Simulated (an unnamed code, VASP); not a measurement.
GaN: VASP beside the unnamed code

```
CELL_PARAMETERS angstrom
0.00000 2.24895 2.27639
2.24895 0.00000 2.27639
2.24895 2.24895 0.00000
ATOMIC_POSITIONS crystal
Ga 0.00000 0.00000 0.00000
N 0.25000 0.25000 0.25000
```

Change from the starting cell: uniaxial_z strain +1.2%.

Alike in both runs: task single point; functional HSE06; k mesh 6 × 6 × 6; no spin polarisation.

|  | VASP | unnamed code |
| --- | --- | --- |
| version | VASP 6.6.1 | unnamed code |
| potentials or method | VASP PAW PBE potentials, release 64 (Ga_d, N) | plane waves, PAW |
| plane-wave cutoff (eV) | 520 | 420 |
| occupations | gaussian, width 0.01 eV | fixed |
| valence electrons in the cell | 18 | 18 |

The unnamed code gave:

| Quantity | Value |
| --- | --- |
| gap on the k mesh at the Fermi level (eV) | 2.90 |
| pressure (GPa) | -2.4 |
| traceless stress, the component that is largest in VASP (GPa) | -1.12 |

What did VASP give for the same quantities?

gap on the k mesh at the Fermi level (eV): 2.91; pressure (GPa): -2.4; traceless stress, the component that is largest in VASP (GPa): -1.13.

The unnamed code's warnings: stress exchange threshold loose, stress scf threshold loose.
